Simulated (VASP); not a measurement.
# KTaO3 (P4/mmm) in VASP: a series of runs

KTaO3 is run at these levels: LDA; tasks: single point.

Everything below comes from runs of VASP 6.6.1. Logs are shortened: lines on timing, memory, paths and dates and some standing lists are left out, and cuts for length are marked.

### 1 The cell of the first run

Symmetry: P4/mmm, No. 123, tetragonal system. The conventional cell has a = 3.943 Å, b = 3.943 Å, c = 3.962 Å, α = 90.00°, β = 90.00°, γ = 90.00°. K (site symmetry 4/mmm) has 12 O at 2.79 to 2.80 Å and 8 Ta at 3.42 Å within 3.7 Å. Ta (site symmetry 4/mmm) has 6 O at 1.97 to 1.98 Å within 2.6 Å. Within 2.6 Å of O (site symmetry 4/mmm) lie 2 Ta at 1.98 Å. O (site symmetry mmm) has 2 Ta at 1.97 Å within 2.6 Å.

### 2 Single point, LDA

The input, INCAR:

```
SYSTEM = KTaO3
PREC     = Accurate       ! precision mode
ENCUT    = 600            ! plane-wave cutoff, eV
EDIFF    = 1E-6           ! SCF threshold, eV
ISMEAR   = 0              ! smearing method
SIGMA    = 0.1            ! smearing width, eV
LREAL    = .False.        ! projectors in reciprocal space
LASPH    = .True.         ! aspherical terms in the spheres
NELM     = 120            ! most SCF steps
ALGO     = Normal         ! electronic algorithm
ISIF     = 2              ! what is computed and relaxed
LWAVE    = .False.        ! write WAVECAR
LCHARG   = .False.        ! write CHGCAR
GGA      = CA             ! functional
NBANDS   = 27             ! bands
GGA_COMPAT= .False.
```

The input, KPOINTS:

```
regular mesh
0
Gamma
  4 4 4
  0 0 0
```

The input, POSCAR:

```
KTaO3
1.0
    3.9433016547      0.0000000000      0.0000000000
    0.0000000000      3.9433016547      0.0000000000
    0.0000000000      0.0000000000      3.9624210016
K Ta O
1 1 3
Direct
    0.0000000000      0.0000000000      0.0000000000
    0.5000000000      0.5000000000      0.5000000000
    0.5000000000      0.5000000000      0.0000000000
    0.5000000000      0.0000000000      0.5000000000
    0.0000000000      0.5000000000      0.5000000000
```

Potentials or basis: VASP PAW LDA potentials, release 64 (K_sv, Ta_pv, O).

On the command line:

```console
cat potpaw_LDA.64/K_sv/POTCAR potpaw_LDA.64/Ta_pv/POTCAR potpaw_LDA.64/O/POTCAR > POTCAR
mpirun -np 1 vasp_std > vasp.out
```

OUTCAR:

```text
SYSTEM = KTaO3
   PREC = Accurate
   ENCUT = 600
   EDIFF = 1E-6
   ISMEAR = 0
   LREAL = .False.
   LASPH = .True.
   NELM = 120
   ISIF = 2
   GGA = CA

 ion  position               nearest neighbor table
   1  0.000  0.000  0.000-   3 2.79   3 2.79   3 2.79   3 2.79   5 2.80   4 2.80   5 2.80   5 2.80
                             5 2.80   4 2.80   4 2.80   4 2.80   2 3.42   2 3.42   2 3.42   2 3.42
   2  0.500  0.500  0.500-   4 1.97   5 1.97   4 1.97   5 1.97   3 1.98   3 1.98   1 3.42   1 3.42
                             1 3.42   1 3.42   1 3.42   1 3.42   1 3.42   1 3.42
   3  0.500  0.500  0.000-   2 1.98   2 1.98   1 2.79   1 2.79   1 2.79   1 2.79
   4  0.500  0.000  0.500-   2 1.97   2 1.97   1 2.80   1 2.80   1 2.80   1 2.80
   5  0.000  0.500  0.500-   2 1.97   2 1.97   1 2.80   1 2.80   1 2.80   1 2.80

  LATTYP: Found a simple tetragonal cell.
 ALAT       =     3.9433016547
 C/A-ratio  =     1.0048485631

  Lattice vectors:

 A1 = (   3.9433016547,   0.0000000000,   0.0000000000)
 A2 = (   0.0000000000,   3.9433016547,   0.0000000000)
 A3 = (   0.0000000000,   0.0000000000,   3.9624210016)

Analysis of symmetry for initial positions (statically):
=====================================================================
 Subroutine PRICEL returns:
 Original cell was already a primitive cell.

 Routine SETGRP: Setting up the symmetry group for a
 simple tetragonal supercell.

 Subroutine GETGRP returns: Found 16 space group operations
 (whereof 16 operations were pure point group operations)
 out of a pool of 16 trial point group operations.

The static configuration has the point symmetry D_4h.

Analysis of symmetry for dynamics (positions and initial velocities):
=====================================================================
 Subroutine PRICEL returns:
 Original cell was already a primitive cell.

 Routine SETGRP: Setting up the symmetry group for a
 simple tetragonal supercell.

 Subroutine GETGRP returns: Found 16 space group operations
 (whereof 16 operations were pure point group operations)
 out of a pool of 16 trial point group operations.

The dynamic configuration has the point symmetry D_4h.

 Subroutine INISYM returns: Found 16 space group operations
 (whereof 16 operations are pure point group operations),
 and found     1 'primitive' translations

----------------------------------------------------------------------------------------

                                     Primitive cell

  volume of cell :      61.6142

  direct lattice vectors                    reciprocal lattice vectors
     3.943301655  0.000000000  0.000000000     0.253594599  0.000000000  0.000000000
     0.000000000  3.943301655  0.000000000     0.000000000  0.253594599  0.000000000
     0.000000000  0.000000000  3.962421002     0.000000000  0.000000000  0.252370962

  length of vectors
     3.943301655  3.943301655  3.962421002     0.253594599  0.253594599  0.252370962

  position of ions in fractional coordinates (direct lattice)
     0.000000000  0.000000000  0.000000000
     0.500000000  0.500000000  0.500000000
     0.500000000  0.500000000  0.000000000
     0.500000000  0.000000000  0.500000000
     0.000000000  0.500000000  0.500000000

  ion indices of the primitive-cell ions
   primitive index   ion index
                 1           1
                 2           2
                 3           3
                 4           4
                 5           5

----------------------------------------------------------------------------------------

 KPOINTS: regular mesh

Automatic generation of k-mesh.
 Grid dimensions read from file:
 generate k-points for:    4    4    4

 Generating k-lattice:

  Cartesian coordinates                     Fractional coordinates (reciprocal lattice)
     0.063398650  0.000000000  0.000000000     0.250000000  0.000000000  0.000000000
     0.000000000  0.063398650  0.000000000     0.000000000  0.250000000  0.000000000
     0.000000000  0.000000000  0.063092740     0.000000000  0.000000000  0.250000000

  Length of vectors
     0.063398650  0.063398650  0.063092740

  Shift w.r.t. Gamma in fractional coordinates (k-lattice)
     0.000000000  0.000000000  0.000000000

 Subroutine IBZKPT returns following result:
 ===========================================

 Found     18 irreducible k-points:

 Following reciprocal coordinates:
            Coordinates               Weight
  0.000000  0.000000  0.000000      1.000000
  0.250000  0.000000  0.000000      4.000000
  0.500000  0.000000  0.000000      2.000000
  0.250000  0.250000  0.000000      4.000000
  0.500000  0.250000  0.000000      4.000000
  0.500000  0.500000  0.000000      1.000000
[... 10 lines left out ...]
  0.500000  0.250000  0.500000      4.000000
  0.500000  0.500000  0.500000      1.000000
   k-points           NKPTS =     18   k-points in BZ     NKDIM =     18   number of bands    NBANDS=     27
   number of dos      NEDOS =    301   number of ions     NIONS =      5
   total plane-waves  NPLWV =  32768
   dimension x,y,z NGX =    32 NGY =   32 NGZ =   32
   dimension x,y,z NGXF=    64 NGYF=   64 NGZF=   64
   ions per type =               1   1   3
   NGX,Y,Z   is equivalent  to a cutoff of  13.49, 13.49, 13.43 a.u.
   NGXF,Y,Z  is equivalent  to a cutoff of  26.98, 26.98, 26.85 a.u.
 SYSTEM =  KTaO3
   PREC   = accura    normal or accurate (medium, high low for compatibility)
   ISTART =      0    job   : 0-new  1-cont  2-samecut
   ICHARG =      2    charge: 1-file 2-atom 10-const
   ISPIN  =      1    spin polarized calculation?
   LNONCOLLINEAR =      F non collinear calculations
   LSORBIT =      F    spin-orbit coupling
   LASPH  =      T    aspherical Exc in radial PAW
   ENCUT  =  600.0 eV  44.10 Ry    6.64 a.u.   7.88  7.88  7.91*2*pi/ulx,y,z
   NELM   =    120;   NELMIN=  2; NELMDL= -5     # of ELM steps
   EDIFF  = 0.1E-05   stopping-criterion for ELM
   LREAL  =      F    real-space projection
   EDIFFG = 0.1E-04   stopping-criterion for IOM
   NSW    =      0    number of steps for IOM
   IBRION =     -1    ionic relax: 0-MD 1-quasi-New 2-CG
   NFREE  =      0    steps in history (QN), initial steepest desc. (CG)
   ISIF   =      2    stress and relaxation
   ISYM   =      2    0-nonsym 1-usesym 2-fastsym
   POTIM  = 0.5000    time-step for ionic-motion
   TEBEG  =    0.0;   TEEND  =   0.0 temperature during run
   PSTRESS=    0.0 pullay stress
   NELECT =      38.0000    total number of electrons
   NUPDOWN=      -1.0000    fix difference up-down
   EMIN   =  10.00;   EMAX   =-10.00  energy-range for DOS
   EFERMI =   0.00;   METHOD = LEGACY
   ISMEAR =     0;   SIGMA  =   0.10  broadening in eV -4-tet -1-fermi 0-gaus
   EFERMI_NEDOS =   21; number of points for ismear=-14 and -15
   IALGO  =     38    algorithm
   IMIX   =      4    mixing-type and parameters
     AMIX     =   0.40;   BMIX     =  1.00
     AMIX_MAG =   1.60;   BMIX_MAG =  1.00
  volume/ion in A,a.u.               =      12.32        83.16
  Fermi-wavevector in a.u.,A,eV,Ry     =   1.393507  2.633346 26.420633  1.941862
  Thomas-Fermi vector in A             =   2.517146
   LORBIT       =      0    0 simple, 1 ext, 2 COOP (PROOUT), +10 PAW based schemes
   GGA     = CA    functional components
   LHFCALC =     F    Hartree Fock is set to
   AEXX    =    0.0000 exact exchange contribution
   IVDW    =     0    specifies the selected vdW correction
   LEPSILON=     F    determine dielectric tensor
   LRPA    =     F    only Hartree local field effects (RPA)
 non-spin polarized calculation
 Gauss-broadening in eV      SIGMA  =   0.10
  energy-cutoff  :      600.00
  volume of cell :       61.61
 maximum number of plane-waves:      2103
 NGX is ok and might be reduce to    32

 number of electron      37.9999981 magnetization

 Free energy of the ion-electron system (eV)
  ---------------------------------------------------
  ext. energy  EPLUGINS =         0.00000000
  ---------------------------------------------------
  free energy    TOTEN  =       -45.03631776 eV

  energy without entropy =      -45.03631776  energy(sigma->0) =      -45.03631776

 E-fermi :   2.1977     XC(G=0): -11.5794

 val. band max:        1.7371569649   @ k =   0.5000   0.5000   0.5000
 cond. band min:       3.7937745339   @ k =   0.0000   0.0000   0.0000
 fundamental gap:      2.0566175691
 Fermi energy:         2.1977363377

 k-point     1 :       0.0000    0.0000    0.0000
  band No.  band energies     occupation
      1     -32.0814      2.00000
      2     -32.0814      2.00000
      3     -32.0714      2.00000
      4     -25.1213      2.00000
      5     -15.6332      2.00000
      6     -14.9091      2.00000
[... 19 lines left out ...]
     26       9.4779      0.00000
     27       9.5046      0.00000

 k-point     2 :       0.2500    0.0000    0.0000
  band No.  band energies     occupation
      1     -32.1351      2.00000
      2     -32.0792      2.00000
      3     -32.0692      2.00000
      4     -25.1025      2.00000
      5     -15.5279      2.00000
      6     -14.8583      2.00000
[... 19 lines left out ...]
     26      10.2494      0.00000
     27      11.0050      0.00000

 k-point     3 :       0.5000    0.0000    0.0000
  band No.  band energies     occupation
      1     -32.1879      2.00000
      2     -32.0770      2.00000
      3     -32.0670      2.00000
      4     -25.0838      2.00000
      5     -15.5378      2.00000
      6     -14.8440      2.00000
[... 414 lines left out ...]
      1     -32.1798      2.00000
      2     -32.1633      2.00000
      3     -32.1256      2.00000
      4     -25.0568      2.00000
      5     -14.5506      2.00000
      6     -13.8792      2.00000
[... 19 lines left out ...]
     26      12.6486      0.00000
     27      12.8608      0.00000

 k-point    18 :       0.5000    0.5000    0.5000
  band No.  band energies     occupation
      1     -32.1773      2.00000
      2     -32.1773      2.00000
      3     -32.1608      2.00000
      4     -25.0466      2.00000
      5     -13.8228      2.00000
      6     -13.8228      2.00000
[... 19 lines left out ...]
     26      12.3982      0.00000
     27      13.8977      0.00000

------------------------ aborting loop because EDIFF is reached ----------------------------------------

  FORCE on cell =-STRESS in cart. coord.  units (eV):
  Direction    XX          YY          ZZ          XY          YZ          ZX
  --------------------------------------------------------------------------------------
  -------------------------------------------------------------------------------------
  Total        0.8797463      0.8797463      0.1025523      0.0000000      0.0000000      0.0000000
  in kB       22.8763859     22.8763859      2.6667074      0.0000000      0.0000000      0.0000000
  external PRESSURE =      16.1398264 kB  Pullay stress =       0.0000000 kB

 VOLUME and BASIS-vectors are now :
 -----------------------------------------------------------------------------
  energy-cutoff  :      600.00
  volume of cell :       61.61
      direct lattice vectors                 reciprocal lattice vectors
     3.943301655  0.000000000  0.000000000     0.253594599  0.000000000  0.000000000
     0.000000000  3.943301655  0.000000000     0.000000000  0.253594599  0.000000000
     0.000000000  0.000000000  3.962421002     0.000000000  0.000000000  0.252370962

 POSITION                                       TOTAL-FORCE (eV/Angst)
 -----------------------------------------------------------------------------------
      0.00000      0.00000      0.00000         0.000000      0.000000      0.000000
      1.97165      1.97165      1.98121         0.000000      0.000000      0.000000
      1.97165      1.97165      0.00000         0.000000      0.000000      0.000000
      1.97165      0.00000      1.98121         0.000000      0.000000      0.000000
      0.00000      1.97165      1.98121         0.000000      0.000000      0.000000
 -----------------------------------------------------------------------------------
    total drift:                                0.000000     -0.000000     -0.000000

  FREE ENERGIE OF THE ION-ELECTRON SYSTEM (eV)
  ---------------------------------------------------
  free  energy   TOTEN  =       -45.0363177563 eV

  energy  without entropy=      -45.0363177562  energy(sigma->0) =      -45.03631776
```

It took 26 s on 1 thread of Intel Xeon 8481C, shared host; peak memory 0.17 GiB.

Results:

```
Free energy            : -45.0363 eV
Pressure               : 1.6 GPa
Band gap on the k mesh : 2.06 eV (least direct gap 2.67 eV)
```

Stress tensor (GPa, compression positive):
```
2.29 0.00 0.00
0.00 2.29 0.00
0.00 0.00 0.27
```

Caveat: spin-orbit coupling is left out, which moves the levels of the heavy elements. A k mesh can miss the band edges.

### 3 Single point, LDA

Edit INCAR of step 2 so:

```diff
@@ -5,3 +5,3 @@
 ISMEAR   = 0              ! smearing method
-SIGMA    = 0.1            ! smearing width, eV
+SIGMA    = 0.02           ! smearing width, eV
 LREAL    = .False.        ! projectors in reciprocal space
@@ -13,3 +13,2 @@
 LCHARG   = .False.        ! write CHGCAR
-GGA      = CA             ! functional
 NBANDS   = 27             ! bands
```

The input, KPOINTS:

```
Automatic mesh
0
Gamma
  8 8 8
  0 0 0
```

Edit POSCAR of step 2 so:

```diff
@@ -4,3 +4,3 @@
     0.0000000000      3.9433016547      0.0000000000
-    0.0000000000      0.0000000000      3.9624210016
+    0.0000000000      0.0000000000      3.9548810594
 K Ta O
```

Potentials or basis: VASP PAW LDA potentials, release 64 (K_sv, Ta_pv, O).

On the command line:

```console
cat potpaw_LDA.64/K_sv/POTCAR potpaw_LDA.64/Ta_pv/POTCAR potpaw_LDA.64/O/POTCAR > POTCAR
mpirun -np 1 vasp_std > vasp.out
```

Wall time 72 s (1 thread of Intel Xeon 8481C, shared host); peak memory 0.26 GiB.

Results (log left out):

```yaml
Free_energy: -45.0624 eV
Pressure: 2.0 GPa
Band_gap_on_the_k_mesh: 2.08 eV (least direct gap 2.69 eV)
```

Stress tensor (GPa, compression positive):
```
2.40 0.00 0.00
0.00 2.40 0.00
0.00 0.00 1.17
```

Levels at points of the mesh, in eV from the valence-band top:
| k point | band 17 | band 18 | band 19 | band 20 | band 21 | band 22 |
| --- | --- | --- | --- | --- | --- | --- |
| (0.00, 0.00, 0.00) | -0.61 | -0.61 | -0.61 | 2.08 | 2.08 | 2.09 |
| (0.50, 0.00, 0.00) | -1.65 | -0.85 | -0.84 | 2.26 | 5.15 | 5.15 |
| (0.50, 0.50, 0.00) | -1.47 | -1.47 | -0.05 | 5.20 | 5.20 | 6.53 |
| (0.00, 0.00, 0.50) | -1.65 | -0.85 | -0.85 | 2.26 | 5.11 | 5.11 |
| (0.50, 0.00, 0.50) | -1.50 | -1.50 | -0.05 | 5.16 | 5.20 | 6.50 |
| (0.50, 0.50, 0.50) | 0.00 | 0.00 | 0.00 | 6.67 | 6.67 | 6.70 |

Caveat: spin-orbit coupling is left out, which moves the levels of the heavy elements. A k mesh can miss the band edges.

### 4 Single point, LDA

The input, INCAR:

```
PREC = Accurate
ENCUT = 600
EDIFF = 1E-6
ISMEAR = 0
SIGMA = 0.02
LREAL = False
LASPH = True
NELM = 120
ALGO = Normal
ISIF = 2
LWAVE = False
LCHARG = False
GGA = CA
NBANDS = 27
GGA_COMPAT = False
```

The input, KPOINTS:

```
regular mesh
0
Gamma
  8 8 8
```

Edit POSCAR of step 3 so:

```diff
@@ -4,3 +4,3 @@
     0.0000000000      3.9433016547      0.0000000000
-    0.0000000000      0.0000000000      3.9548810594
+    0.0000000000      0.0000000000      3.9624210016
 K Ta O
```

On the command line:

```console
cat potpaw_LDA.64/K_sv/POTCAR potpaw_LDA.64/Ta_pv/POTCAR potpaw_LDA.64/O/POTCAR > POTCAR
mpirun -np 1 vasp_std > vasp.out
```

Run time: 71 s. Hardware: 1 thread of Intel Xeon 8481C, shared host; peak memory 0.27 GiB.

The run converged. Its results:

| Item | Value |
| --- | --- |
| Free energy | -45.0632 eV |
| Pressure | 1.6 GPa |
| Band gap on the k mesh | 2.08 eV (least direct gap 2.68 eV) |

Stress tensor (GPa, compression positive):
```
2.24 0.00 0.00
0.00 2.24 0.00
0.00 0.00 0.22
```

Levels at points of the mesh, in eV from the valence-band top:
```csv
k point,band 17,band 18,band 19,band 20,band 21,band 22
"(0.00, 0.00, 0.00)",-0.62,-0.61,-0.61,2.08,2.08,2.08
"(0.50, 0.00, 0.00)",-1.64,-0.85,-0.84,2.26,5.15,5.15
"(0.50, 0.50, 0.00)",-1.45,-1.45,-0.05,5.19,5.19,6.53
"(0.00, 0.00, 0.50)",-1.65,-0.85,-0.85,2.26,5.08,5.08
"(0.50, 0.00, 0.50)",-1.51,-1.50,-0.05,5.13,5.19,6.48
"(0.50, 0.50, 0.50)",-0.01,0.00,0.00,6.65,6.65,6.69
```

Caveat: spin-orbit coupling is left out, which moves the levels of the heavy elements.

### 5 Summary

```tsv
cell	k mesh	smearing	gap on the mesh (eV)	pressure (GPa)
a = 3.943, b = 3.943, c = 3.962 Å, 5 atoms	4 × 4 × 4	gaussian 0.1 eV	2.06	1.6
a = 3.943, b = 3.943, c = 3.955 Å, 5 atoms	8 × 8 × 8	gaussian 0.02 eV	2.08	2.0
a = 3.943, b = 3.943, c = 3.962 Å, 5 atoms	8 × 8 × 8	gaussian 0.02 eV	2.08	1.6
```

Alike in all rows: task single point; level LDA; potentials or basis VASP PAW LDA potentials, release 64 (K_sv, Ta_pv, O); no spin polarisation; cutoff (eV) 600.

Caveats: spin-orbit coupling is left out, which moves the levels of the heavy elements.

Absolute energies hang on the potentials; compare differences alone.
